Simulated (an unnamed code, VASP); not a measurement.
**I: VASP beside the unnamed code**

```xyz
1
Lattice="2.5383 -3.7066 0.0000 2.5383 3.7066 0.0000 -1.6209 0.0000 2.3811" Properties=species:S:1:pos:R:3 pbc="T T T"
I     1.7279    0.0000    1.1905
```

Alike in both runs: task single point; functional PBE; k mesh 7 × 7 × 11; occupations gaussian, width 0.01 eV; no spin polarisation.

|  | VASP | unnamed code |
| --- | --- | --- |
| version | VASP 6.6.1 | unnamed code |
| potentials or method | VASP PAW PBE potentials, release 64 (I), cutoff 520 eV | all-electron LAPW, scalar-relativistic |

VASP gave:

```
gap on the k mesh at the Fermi level (eV)                     : none
pressure (GPa)                                                : 1.0
traceless stress, the component that is largest in VASP (GPa) : -0.49
```

Task: Which values does the unnamed code return?

Result: gap on the k mesh at the Fermi level (eV): none; pressure (GPa): 1.1; traceless stress, the component that is largest in VASP (GPa): -0.57.

A gap of «none» marks a metal or a gap that the smearing closes. The unnamed code ran all-electron here, and VASP with PAW potentials.

Neither program's run includes spin-orbit coupling.

Run times:

|  | VASP | unnamed code |
| --- | --- | --- |
| wall time | not given | 15 s |
| run on | 1 core | 1 thread |
| processor | AMD EPYC 7571 | Intel Xeon at 2.7 GHz |
| launch command | `mpirun -np 1 vasp_std > vasp.out` | `dft run input.yaml --threads 1 --pin off --max-ram 3072MiB --backend cpu --events-out ev --progress --plain --runs-dir out` |

Each time is that of a single run on a shared host, so it is rough. A run may also have computed things that aren't shown. The unnamed code was a development build. These times show the scale of the cost.
